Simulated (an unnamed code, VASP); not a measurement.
# SnO: VASP beside the unnamed code

File INCAR:

```
PREC = Accurate
ENCUT = 520
EDIFF = 1E-6
ISMEAR = 0
SIGMA = 0.15
LREAL = False
LASPH = True
NELM = 100
ALGO = Normal
ISIF = 2
LWAVE = False
LCHARG = True
LELF = True
LVHAR = True
NBANDS = 28
```

File KPOINTS:

```
Automatic mesh
0
Gamma
  10 10 8
```

Contents of POSCAR:

```
SnO
1.0
    3.7668771934      0.0000000000      0.0000000000
    0.0000000000      3.7668771934      0.0000000000
    0.0000000000      0.0000000000      4.8415000000
Sn O
2 2
Direct
    0.0000000000      0.5000000000      0.2457459271
    0.5000000000      0.0000000000      0.7542540729
    0.0000000000      0.0000000000      0.0000000000
    0.5000000000      0.5000000000      0.0000000000
```

Input for the unnamed code:

```yaml
crystal:
  lattice:
    - [3.7668771934, 0.0, 0.0]
    - [0.0, 3.7668771934, 0.0]
    - [0.0, 0.0, 4.8415]
  atoms:
    - { symbol: Sn, position: [0.0, 0.5, 0.2457459271] }
    - { symbol: Sn, position: [0.5, 0.0, 0.7542540729] }
    - { symbol: O, position: [0.0, 0.0, 0.0] }
    - { symbol: O, position: [0.5, 0.5, 0.0] }
basis:
  ecutwfc: 520.0
kpoints:
  mp_grid: { grid: [10, 10, 8] }
hamiltonian:
  xc: lda
scf:
  occupations: { method: gaussian, width: 0.15 }
output:
  forces: true
  stress: true
  eigenvalues: true
```

Alike in both runs: task single point; functional LDA; k mesh 10 × 10 × 8; occupations gaussian, width 0.15 eV; no spin polarisation.

```csv
,VASP,unnamed code
version,VASP 6.6.1,unnamed code
potentials or method,"VASP PAW LDA potentials, release 64 (Sn_d, O)","scalar-relativistic, plane waves, PAW"
plane-wave cutoff (eV),520,520
valence electrons in the cell,40,40
```

|  | VASP | unnamed code | unnamed code less VASP |
| --- | --- | --- | --- |
| gap on the k mesh at the Fermi level (eV) | none | none | - |
| pressure (GPa) | -3.0 | -3.4 | -0.36 |
| traceless stress, the component that is largest in VASP (GPa) | -1.63 | -1.67 | -0.033 |
| rms of the force components (eV/Å) | 0.254 | 0.301 | +0.0470 |

LDA's correlation is that of Perdew and Zunger in VASP and of Perdew and Wang (1992) in the unnamed code. Atom by atom the forces differ by 0.047 eV/Å (rms over components). A gap of «none» marks a metal or a gap that the smearing closes.

Run times:

|  | VASP | unnamed code |
| --- | --- | --- |
| wall time | not given | 5.9 s |
| run on | 1 core | 1 thread |
| processor | Intel Xeon 6975P-C (Granite Rapids) | Intel Xeon 6975P-C (Granite Rapids) |
| launch command | `mpirun -np 1 vasp_std > vasp.out` | `dft run input.yaml --threads 1 --pin off --max-ram 2048MiB --backend cpu --events-out ev --progress --plain --runs-dir out` |

Each run was timed once on a shared host, so it is rough. A run may also have computed things that aren't shown. The unnamed code was a development build.
